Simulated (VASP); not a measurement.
Set up this calculation in VASP 6.6.1, as the native input.

```
Task                   : single point
Functional             : PBEsol
Potentials or basis    : VASP PAW PBE potentials, release 64 (Ta_pv, N)
Cutoff                 : 520 eV
k mesh                 : 18 × 18 × 18
Occupations            : gaussian, width 0.15 eV
Spin                   : no spin polarisation
Dipole correction      : no
Further INCAR settings : ALGO = Normal; EDIFF = 1e-06; NBANDS = 15
```

The structure of TaN lies in POSCAR:

```
TaN
1.0
    0.0000000000      2.0972875000      2.1790000000
    2.2607125000      0.0000000000      2.1790000000
    2.2607125000      2.0972875000      0.0000000000
Ta N
1 1
Direct
    0.5000000000      0.5000000000      0.5000000000
    0.0000000000      0.0000000000      0.0000000000
```

This cell differs from its parent crystal: strain +0.0375 x Voigt [1, -1, 0, 0, 0, 0].

One way to write it, as run:

INCAR

```
  PREC = Accurate
  ENCUT = 520
  EDIFF = 1E-6
  ISMEAR = 0
  SIGMA = 0.15
  LREAL = F
  LASPH = T
  NELM = 100
  ALGO = Normal
  ISIF = 2
  LWAVE = F
  LCHARG = F
  GGA = PS
  NBANDS = 15
```

KPOINTS

```
Automatic mesh
0
Gamma
  18 18 18
```

Potentials or basis: VASP PAW PBE potentials, release 64 (Ta_pv, N).

Run with:

```console
$ cat potpaw_PBE.64/Ta_pv/POTCAR potpaw_PBE.64/N/POTCAR > POTCAR
$ mpirun -np 1 vasp_std > vasp.out
```

It gave:

The pressure is 10.0 GPa and the band gap on the k mesh is zero (bands 8 and 9 overlap by 3.91 eV).

Caveat: the cell differs from its parent crystal (strain +0.0375 x Voigt [1, -1, 0, 0, 0, 0]); the stress differs along the axes, from -12 to 37 GPa; the PAW data sets were made with another functional, which shifts forces and pressure a little; spin-orbit coupling is left out, which moves the levels of the heavy elements.

Wall time 2.4 min on 1 thread of Intel(R) Xeon(R) Platinum 8488C (Sapphire Rapids), with other jobs on the host, peak memory 0.37 GiB.
